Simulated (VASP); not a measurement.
CuI: single point with PBEsol

CuI:

```
Cu I
1.0
     2.07750    1.19945    6.82667
    -2.07750    1.19945    6.82667
     0.00000   -2.39889    6.82667
Cu I
2 2
Cartesian
  0.0000 0.0000 2.6481
  0.0000 0.0000 17.8319
  0.0000 0.0000 0.0000
  0.0000 0.0000 10.2400
```

```
Program             : VASP 6.6.1
Task                : single point
Functional          : PBEsol
Potentials or basis : VASP PAW PBE potentials, release 64 (Cu, I)
Cutoff              : 600 eV
k mesh              : 2 × 2 × 2
Occupations         : fermi-dirac, width 0.02 eV
Spin                : no spin polarisation
```

```json
{"Pressure": "7.7 GPa", "Largest force": "0.953 eV/Å", "Band gap on the k mesh": "zero (filled and empty bands touch)"}
```

Forces on the atoms (eV/Å):
```
Cu   0.000  0.000 -0.953
Cu   0.000  0.000  0.953
I    0.000  0.000  0.000
I    0.000  0.000  0.000
```

Stress tensor (GPa, compression positive):
```
12.84  0.00  0.00
 0.00 12.84  0.00
 0.00  0.00 -2.49
```

Levels at points of the mesh, in eV from the Fermi level:
```tsv
k point	band 14	band 15	band 16	band 17	band 18	band 19	band 20	band 21	band 22	band 23
(0.00, 0.00, 0.00)	-0.77	-0.77	-0.31	-0.12	0.00	0.00	2.98	2.98	3.83	5.84
(0.50, 0.00, 0.00)	-2.61	-2.17	-1.92	-1.78	-0.81	1.39	4.49	4.80	5.32	6.37
(0.50, 0.50, 0.00)	-2.40	-2.21	-2.04	-0.83	-0.51	0.52	2.04	4.95	5.36	6.41
(0.50, 0.50, 0.50)	-1.77	-0.54	-0.54	-0.46	-0.46	0.49	3.42	3.42	4.63	5.41
```

Run time: 79 s on 1 thread of AMD EPYC 7R43 64-Core Processor (Zen 3) (shared host), peak memory 0.41 GiB.

Caveat: the k points lie up to 0.89 Å⁻¹ apart, too coarse for converged energies, forces and pressures; semilocal functionals underestimate gaps, and a narrow one can read as zero; the PAW data sets were made with another functional, which shifts forces and pressure a little; spin-orbit coupling is left out, which moves the levels of the heavy elements.
